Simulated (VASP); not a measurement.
Write the native input for VASP 6.6.1 that does the following.

```
Task                   : single point
Functional             : PBE
Potentials or basis    : VASP PAW PBE potentials, release 64 (Fe)
Cutoff                 : 600 eV
k mesh                 : 13 × 13 × 13
Occupations            : gaussian, width 0.05 eV
Spin                   : collinear spin, ferromagnetic start
Starting moments       : [3.01] μB
Fixed moment           : 3.01 μB
Dipole correction      : no
Further INCAR settings : ALGO = Normal; EDIFF = 1e-06; NBANDS = 14
```

The structure of Fe lies in POSCAR:

```
Fe
1.0
   -1.4333000000      1.4333000000      1.4333000000
    1.4333000000     -1.4333000000      1.4333000000
    1.4333000000      1.4333000000     -1.4333000000
Fe
1
Direct
    0.0000000000      0.0000000000      0.0000000000
```

The input as run:

INCAR

```
SYSTEM = Fe
PREC     = Accurate       ! precision mode
ENCUT    = 600            ! plane-wave cutoff, eV
EDIFF    = 1E-6           ! SCF threshold, eV
ISMEAR   = 0              ! smearing method
SIGMA    = 0.05           ! smearing width, eV
LREAL    = .False.        ! projectors in reciprocal space
LASPH    = .True.         ! aspherical terms in the spheres
NELM     = 200            ! most SCF steps
ALGO     = Normal         ! electronic algorithm
ISIF     = 2              ! what is computed and relaxed
LWAVE    = .False.        ! write WAVECAR
LCHARG   = .False.        ! write CHGCAR
ISPIN    = 2              ! spin polarisation
MAGMOM   = 3.01           ! initial moments
LORBIT   = 11             ! projections on sites
NUPDOWN  = 3.01           ! fixed moment
LMAXMIX  = 4              ! l up to which the mixer works
GGA      = PE             ! functional
NBANDS   = 14             ! bands
GGA_COMPAT= .False.
```

KPOINTS

```
regular mesh
0
Gamma
  13 13 13
  0 0 0
```

Potentials or basis: VASP PAW PBE potentials, release 64 (Fe).

The run is started by

```sh
$ cat potpaw_PBE.64/Fe/POTCAR > POTCAR
$ mpirun -np 1 vasp_std > vasp.out
```

It gave:

The pressure is 13.7 GPa, the net moment is 3.01 μB per cell and the site moments are Fe +2.96 μB. The valence electrons inside the program's atomic spheres are Fe 7.19.

Caveat: the cell stands under pressure; the total moment is fixed, so each spin has its own Fermi level and the state may be an excited one.

It took 25 s on 1 thread of Intel Xeon 8481C, with other jobs on the host, peak memory 0.15 GiB.
